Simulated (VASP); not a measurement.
# Bi2S3 (Pnma) in VASP: electric field gradients with LDA

Aim: the electric field gradients of Bi2S3 with LDA.

Program: VASP 6.6.1. These are calculated values, not measurements. Logs are shortened: lines on timing, memory, paths and dates and some standing lists are left out, and cuts for length are marked.

**1. The cell of the first run**

It takes space group Pnma (No. 62, orthorhombic). Conventional cell: a = 11.345 Å, b = 3.994 Å, c = 11.193 Å, α = 90.00°, β = 90.00°, γ = 90.00°. Bi (site symmetry m) has 7 S at 2.67 to 3.41 Å within 3.5 Å. Within 3.4 Å of Bi (site symmetry m) lie 7 S at 2.60 to 3.34 Å. Within 3.7 Å of S (site symmetry m) lie 4 Bi at 2.70 to 3.41 Å and 5 S at 3.36 to 3.69 Å. S (site symmetry m) has 5 Bi at 2.60 to 3.07 Å within 3.4 Å. S (site symmetry m) has 5 Bi at 2.67 to 3.34 Å and 6 S at 3.36 to 3.79 Å within 3.8 Å.

**2. Electric field gradients, LDA**

Contents of INCAR:

```
SYSTEM = Bi2S3
PREC     = Accurate       ! precision mode
ENCUT    = 400            ! plane-wave cutoff, eV
EDIFF    = 1E-8           ! SCF threshold, eV
ISMEAR   = -1             ! smearing method
SIGMA    = 0.02           ! smearing width, eV
LREAL    = .False.        ! projectors in reciprocal space
LASPH    = .True.         ! aspherical terms in the spheres
NELM     = 120            ! most SCF steps
ALGO     = Normal         ! electronic algorithm
ISIF     = 2              ! what is computed and relaxed
LWAVE    = .False.        ! write WAVECAR
LCHARG   = .False.        ! write CHGCAR
LEFG     = .True.       
NBANDS   = 112            ! bands
GGA_COMPAT= .False.
```

Contents of KPOINTS:

```
Automatic mesh
0
Gamma
  3 7 3
  0 0 0
```

Contents of POSCAR:

```
Bi2S3
1.0
   11.3450000000      0.0000000000      0.0000000000
    0.0000000000      3.9940000000      0.0000000000
    0.0000000000      0.0000000000     11.1930000000
Bi S
8 12
Direct
    0.4835000000      0.2500000000      0.3257000000
    0.0165000000      0.7500000000      0.8257000000
    0.9835000000      0.2500000000      0.1743000000
    0.5165000000      0.7500000000      0.6743000000
    0.3407000000      0.7500000000      0.0339000000
    0.1593000000      0.2500000000      0.5339000000
    0.8407000000      0.7500000000      0.4661000000
    0.6593000000      0.2500000000      0.9661000000
    0.2835000000      0.2500000000      0.1943000000
    0.2165000000      0.7500000000      0.6943000000
    0.7835000000      0.2500000000      0.3057000000
    0.7165000000      0.7500000000      0.8057000000
    0.5495000000      0.7500000000      0.1286000000
    0.9505000000      0.2500000000      0.6286000000
    0.0495000000      0.7500000000      0.3714000000
    0.4505000000      0.2500000000      0.8714000000
    0.3767000000      0.7500000000      0.4414000000
    0.1233000000      0.2500000000      0.9414000000
    0.8767000000      0.7500000000      0.0586000000
    0.6233000000      0.2500000000      0.5586000000
```

Potentials or basis: VASP PAW LDA potentials, release 64 (Bi_d, S).

Command:

```sh
> cat potpaw_LDA.64/Bi_d/POTCAR potpaw_LDA.64/S/POTCAR > POTCAR
> mpirun -np 1 vasp_std > vasp.out
```

OUTCAR:

```text
SYSTEM = Bi2S3
   PREC = Accurate
   ENCUT = 400
   EDIFF = 1E-8
   ISMEAR = -1
   LREAL = .False.
   LASPH = .True.
   NELM = 120
   ISIF = 2

 ion  position               nearest neighbor table
   1  0.483  0.250  0.326-  17 2.67  17 2.67   9 2.70  20 3.05  13 3.07  13 3.07
   2  0.017  0.750  0.826-  18 2.67  18 2.67  10 2.70  19 3.05  14 3.07  14 3.07
   3  0.983  0.250  0.174-  19 2.67  19 2.67  11 2.70  18 3.05  15 3.07  15 3.07
   4  0.517  0.750  0.674-  20 2.67  20 2.67  12 2.70  17 3.05  16 3.07  16 3.07
   5  0.341  0.750  0.034-  13 2.60   9 2.76   9 2.76  16 2.97  16 2.97  18 3.34  18 3.34
   6  0.159  0.250  0.534-  14 2.60  10 2.76  10 2.76  15 2.97  15 2.97  17 3.34  17 3.34
   7  0.841  0.750  0.466-  15 2.60  11 2.76  11 2.76  14 2.97  14 2.97  20 3.34  20 3.34
   8  0.659  0.250  0.966-  16 2.60  12 2.76  12 2.76  13 2.97  13 2.97  19 3.34  19 3.34
   9  0.283  0.250  0.194-   1 2.70   5 2.76   5 2.76
  10  0.217  0.750  0.694-   2 2.70   6 2.76   6 2.76
  11  0.783  0.250  0.306-   3 2.70   7 2.76   7 2.76
  12  0.717  0.750  0.806-   4 2.70   8 2.76   8 2.76
  13  0.550  0.750  0.129-   5 2.60   8 2.97   8 2.97   1 3.07   1 3.07
  14  0.950  0.250  0.629-   6 2.60   7 2.97   7 2.97   2 3.07   2 3.07
  15  0.050  0.750  0.371-   7 2.60   6 2.97   6 2.97   3 3.07   3 3.07
  16  0.450  0.250  0.871-   8 2.60   5 2.97   5 2.97   4 3.07   4 3.07
  17  0.377  0.750  0.441-   1 2.67   1 2.67   4 3.05   6 3.34   6 3.34
  18  0.123  0.250  0.941-   2 2.67   2 2.67   3 3.05   5 3.34   5 3.34
  19  0.877  0.750  0.059-   3 2.67   3 2.67   2 3.05   8 3.34   8 3.34
  20  0.623  0.250  0.559-   4 2.67   4 2.67   1 3.05   7 3.34   7 3.34

  LATTYP: Found a simple orthorhombic cell.
 ALAT       =     3.9940000000
 B/A-ratio  =     2.8024536805
 C/A-ratio  =     2.8405107661

  Lattice vectors:

 A1 = (   0.0000000000,   3.9940000000,   0.0000000000)
 A2 = (   0.0000000000,   0.0000000000,  11.1930000000)
 A3 = (  11.3450000000,   0.0000000000,   0.0000000000)

Analysis of symmetry for initial positions (statically):
=====================================================================
 Subroutine PRICEL returns:
 Original cell was already a primitive cell.

 Routine SETGRP: Setting up the symmetry group for a
 simple orthorhombic supercell.

 Subroutine GETGRP returns: Found  8 space group operations
 (whereof  2 operations were pure point group operations)
 out of a pool of  8 trial point group operations.

The static configuration has the point symmetry S_2 .
 The point group associated with its full space group is D_2h.

Analysis of symmetry for dynamics (positions and initial velocities):
=====================================================================
 Subroutine PRICEL returns:
 Original cell was already a primitive cell.

 Routine SETGRP: Setting up the symmetry group for a
 simple orthorhombic supercell.

 Subroutine GETGRP returns: Found  8 space group operations
 (whereof  2 operations were pure point group operations)
 out of a pool of  8 trial point group operations.

The dynamic configuration has the point symmetry S_2 .
 The point group associated with its full space group is D_2h.

 Subroutine INISYM returns: Found  8 space group operations
 (whereof  2 operations are pure point group operations),
 and found     1 'primitive' translations

----------------------------------------------------------------------------------------

                                     Primitive cell

  volume of cell :     507.1764

  direct lattice vectors                    reciprocal lattice vectors
    11.345000000  0.000000000  0.000000000     0.088144557  0.000000000  0.000000000
     0.000000000  3.994000000  0.000000000     0.000000000  0.250375563  0.000000000
     0.000000000  0.000000000 11.193000000     0.000000000  0.000000000  0.089341553

  length of vectors
    11.345000000  3.994000000 11.193000000     0.088144557  0.250375563  0.089341553

[... 113 lines left out ...]
   ISIF   =      2    stress and relaxation
   ISYM   =      2    0-nonsym 1-usesym 2-fastsym
   POTIM  = 0.5000    time-step for ionic-motion
   TEBEG  =    0.0;   TEEND  =   0.0 temperature during run
   PSTRESS=    0.0 pullay stress
   NELECT =     192.0000    total number of electrons
   NUPDOWN=      -1.0000    fix difference up-down
   EMIN   =  10.00;   EMAX   =-10.00  energy-range for DOS
   EFERMI =   0.00;   METHOD = LEGACY
   ISMEAR =    -1;   SIGMA  =   0.02  broadening in eV -4-tet -1-fermi 0-gaus
   EFERMI_NEDOS =   21; number of points for ismear=-14 and -15
   IALGO  =     38    algorithm
   IMIX   =      4    mixing-type and parameters
     AMIX     =   0.40;   BMIX     =  1.00
     AMIX_MAG =   1.60;   BMIX_MAG =  1.00
  volume/ion in A,a.u.               =      25.36       171.13
  Fermi-wavevector in a.u.,A,eV,Ry     =   1.184283  2.237971 19.082533  1.402527
  Thomas-Fermi vector in A             =   2.320501
   LORBIT       =      0    0 simple, 1 ext, 2 COOP (PROOUT), +10 PAW based schemes
   GGA     = CA    functional components
   LHFCALC =     F    Hartree Fock is set to
   AEXX    =    0.0000 exact exchange contribution
   IVDW    =     0    specifies the selected vdW correction
   LEPSILON=     F    determine dielectric tensor
   LRPA    =     F    only Hartree local field effects (RPA)
 non-spin polarized calculation
  energy-cutoff  :      400.00
  volume of cell :      507.18
 maximum number of plane-waves:      9281
 NGX is ok and might be reduce to    80

 number of electron     192.0000024 magnetization

 Free energy of the ion-electron system (eV)
  ---------------------------------------------------
  ext. energy  EPLUGINS =         0.00000000
  ---------------------------------------------------
  free energy    TOTEN  =       -99.98626777 eV

  energy without entropy =      -99.98626777  energy(sigma->0) =      -99.98626777

 E-fermi :   5.3436     XC(G=0):  -9.9929

 val. band max:        4.9310304565   @ k =   0.3333   0.0000   0.0000
 cond. band min:       6.1899086679   @ k =   0.0000   0.0000   0.0000
 fundamental gap:      1.2588782114
 Fermi energy:         5.3436426071

 k-point     1 :       0.0000    0.0000    0.0000
  band No.  band energies     occupation
      1     -17.5519      2.00000
      2     -17.5511      2.00000
      3     -17.5465      2.00000
      4     -17.5460      2.00000
      5     -17.5435      2.00000
      6     -17.5416      2.00000
[... 1765 lines left out ...]
    107       8.4269      0.00000
    108       8.6236      0.00000
 [bands above 108 left out]

------------------------ aborting loop because EDIFF is reached ----------------------------------------

  FORCE on cell =-STRESS in cart. coord.  units (eV):
  Direction    XX          YY          ZZ          XY          YZ          ZX
  --------------------------------------------------------------------------------------
  -------------------------------------------------------------------------------------
  Total       -8.0038243     -9.6810943    -10.7546812      0.0000000     -0.0000000      0.0000000
  in kB      -25.2841910    -30.5827100    -33.9741858      0.0000000     -0.0000000      0.0000000
  external PRESSURE =     -29.9470289 kB  Pullay stress =       0.0000000 kB

 VOLUME and BASIS-vectors are now :
 -----------------------------------------------------------------------------
  energy-cutoff  :      400.00
  volume of cell :      507.18
      direct lattice vectors                 reciprocal lattice vectors
    11.345000000  0.000000000  0.000000000     0.088144557  0.000000000  0.000000000
     0.000000000  3.994000000  0.000000000     0.000000000  0.250375563  0.000000000
     0.000000000  0.000000000 11.193000000     0.000000000  0.000000000  0.089341553

 POSITION                                       TOTAL-FORCE (eV/Angst)
 -----------------------------------------------------------------------------------
      5.48531      0.99850      3.64556         0.011467      0.000000     -0.046889
      0.18719      2.99550      9.24206        -0.011467     -0.000000     -0.046889
     11.15781      0.99850      1.95094         0.011467      0.000000      0.046889
      5.85969      2.99550      7.54744        -0.011467      0.000000      0.046889
      3.86524      2.99550      0.37944        -0.025574      0.000000      0.057117
      1.80726      0.99850      5.97594         0.025574     -0.000000      0.057117
[... 12 lines left out ...]
      9.94616      2.99550      0.65591         0.041088      0.000000     -0.131980
      7.07134      0.99850      6.25241        -0.041088     -0.000000     -0.131980
 -----------------------------------------------------------------------------------
    total drift:                                0.000000     -0.000000      0.000000

  FREE ENERGIE OF THE ION-ELECTRON SYSTEM (eV)
  ---------------------------------------------------
  free  energy   TOTEN  =       -99.9862677747 eV

  energy  without entropy=      -99.9862677746  energy(sigma->0) =      -99.98626777

 Electric field gradients (V/A^2)
---------------------------------------------------------------------
 ion       V_xx      V_yy      V_zz      V_xy      V_xz      V_yz
---------------------------------------------------------------------
   1     -91.147    -5.657    96.804     0.000    10.025    -0.000
   2     -91.147    -5.657    96.804     0.000   -10.025     0.000
   3     -91.147    -5.657    96.804     0.000   -10.025     0.000
   4     -91.147    -5.657    96.804     0.000    10.025     0.000
   5     -91.176   113.634   -22.458     0.000  -171.256     0.000
   6     -91.176   113.634   -22.458    -0.000   171.256     0.000
[... 12 lines left out ...]
  19     -40.281    58.518   -18.237    -0.000    62.035    -0.000
  20     -40.281    58.518   -18.237     0.000   -62.035     0.000
---------------------------------------------------------------------

 Electric field gradients after diagonalization (V/A^2)
 (convention: |V_zz| > |V_xx| > |V_yy|)
----------------------------------------------------------------------
 ion       V_xx      V_yy      V_zz     asymmetry (V_yy - V_xx)/ V_zz
----------------------------------------------------------------------
   1     -91.680    -5.657    97.337       0.884
   2     -91.680    -5.657    97.337       0.884
   3     -91.680    -5.657    97.337       0.884
   4     -91.680    -5.657    97.337       0.884
   5     117.851   113.634  -231.485       0.018
   6     117.851   113.634  -231.485       0.018
[... 12 lines left out ...]
  19      58.518    33.747   -92.265       0.268
  20      58.518    33.747   -92.265       0.268
----------------------------------------------------------------------

           NMR quadrupolar parameters

 Cq : quadrupolar parameter    Cq=e*Q*V_zz/h
 eta: asymmetry parameters     (V_yy - V_xx)/ V_zz
 Q  : nuclear electric quadrupole moment in mb (millibarn)
----------------------------------------------------------------------
 ion       Cq(MHz)       eta       Q (mb)
----------------------------------------------------------------------
   1       0.235       0.884       1.000
   2       0.235       0.884       1.000
   3       0.235       0.884       1.000
   4       0.235       0.884       1.000
   5      -0.560       0.018       1.000
   6      -0.560       0.018       1.000
[... 12 lines left out ...]
  19      -0.223       0.268       1.000
  20      -0.223       0.268       1.000
----------------------------------------------------------------------
```

Run time: 34 min. Hardware: 1 thread of Intel Xeon 8259CL, shared host; peak memory 0.6 GiB.

What came out:

- Free energy: -99.9863 eV
- Pressure: -3.0 GPa
- Largest force: 0.261 eV/Å
- Band gap on the k mesh: 1.26 eV (least direct gap 1.35 eV)
- Largest electric field gradient by atom: Bi +97.3, -231.5 (each value once); S -24.3, +47.9, -92.3 (each value once) V/Å²

Forces in eV/Å, atoms in the order of the input:
```
Bi   0.011  0.000 -0.047
Bi  -0.011  0.000 -0.047
Bi   0.011  0.000  0.047
Bi  -0.011  0.000  0.047
Bi  -0.026  0.000  0.057
Bi   0.026  0.000  0.057
Bi  -0.026  0.000 -0.057
Bi   0.026  0.000 -0.057
S    0.143  0.000 -0.218
S   -0.143  0.000 -0.218
S    0.143  0.000  0.218
S   -0.143  0.000  0.218
S    0.004  0.000 -0.015
S   -0.004  0.000 -0.015
S    0.004  0.000  0.015
S   -0.004  0.000  0.015
S    0.041  0.000  0.132
S   -0.041  0.000  0.132
S    0.041  0.000 -0.132
S   -0.041  0.000 -0.132
```

Levels at points of the mesh, in eV from the valence-band top:
| k point | band 94 | band 95 | band 96 | band 97 | band 98 | band 99 |
| --- | --- | --- | --- | --- | --- | --- |
| (0.00, 0.00, 0.00) | -0.22 | -0.16 | -0.12 | 1.26 | 1.59 | 1.75 |

Electric field gradients, principal values (V/Å²):
```tsv
atom	least	middle	greatest (by size)
1 Bi	-5.657	-91.680	97.337
2 Bi	-5.657	-91.680	97.337
3 Bi	-5.657	-91.680	97.337
4 Bi	-5.657	-91.680	97.337
5 Bi	113.634	117.851	-231.485
6 Bi	113.634	117.851	-231.485
7 Bi	113.634	117.851	-231.485
8 Bi	113.634	117.851	-231.485
9 S	6.397	17.939	-24.336
10 S	6.397	17.939	-24.336
11 S	6.397	17.939	-24.336
12 S	6.397	17.939	-24.336
13 S	-4.209	-43.678	47.887
14 S	-4.209	-43.678	47.887
15 S	-4.209	-43.678	47.887
16 S	-4.209	-43.678	47.887
17 S	33.747	58.518	-92.265
18 S	33.747	58.518	-92.265
19 S	33.747	58.518	-92.265
20 S	33.747	58.518	-92.265
```

Caveat: without QUAD_EFG the Cq values of the log hold for a quadrupole moment of 1 mb, not for the nuclei; spin-orbit coupling is left out, which moves the levels of the heavy elements. A k mesh can miss the band edges.
